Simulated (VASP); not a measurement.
Input of a VASP 6.6.1 run:

Contents of INCAR:

```
SYSTEM = Li2O
PREC = Accurate ; ENCUT = 650
EDIFF = 1E-8 ; ISMEAR = -1
SIGMA = 0.03 ; LREAL = .FALSE.
LASPH = .TRUE. ; NELM = 120
ALGO = Normal ; ISIF = 2
LWAVE = .FALSE. ; LCHARG = .FALSE.
GGA = PS ; LEFG = .TRUE.
NBANDS = 13 ; GGA_COMPAT = .FALSE.
```

KPOINTS

```
Automatic mesh
0
G
  9 9 9
  0 0 0
```

The input POSCAR:

```
Li2O
1.0
    0.0230950000      2.3210475000      2.3210475000
    2.3210475000      0.0230950000      2.3210475000
    2.3210475000      2.3210475000      0.0230950000
Li O
2 1
Direct
    0.2500000000      0.2500000000      0.2500000000
    0.7500000000      0.7500000000      0.7500000000
    0.0000000000      0.0000000000      0.0000000000
```

Potentials or basis: VASP PAW PBE potentials, release 64 (Li_sv, O).

Launch:

```console
$ cat potpaw_PBE.64/Li_sv/POTCAR potpaw_PBE.64/O/POTCAR > POTCAR
$ mpirun -np 1 vasp_std > vasp.out
```

Problem. Estimate the band gap on the k mesh.

Solution. 4.91 eV (least direct gap 5.15 eV).

Problem. What does it give for the pressure?

Solution. -2.2 GPa.

Electric field gradients, principal values (V/Å²):
```
atom   least  middle  greatest (by size)
1 Li  -0.038  -0.038               0.077
2 Li  -0.038  -0.038               0.077
 3 O  -1.640  -1.640               3.280
```

Caveat: the cell differs from its parent crystal (equal xy, yz and zx shear strains of +1 %); without QUAD_EFG the Cq values of the log hold for a quadrupole moment of 1 mb, not for the nuclei; the PAW data sets were made with another functional, which shifts forces and pressure a little. A k mesh can miss the band edges.

Timing: the VASP run behind this (3 atoms in its input) took 42 s (wall time) on one MPI rank of Intel Xeon Platinum 8259CL (Skylake/Cascade Lake). The host was shared with other jobs.
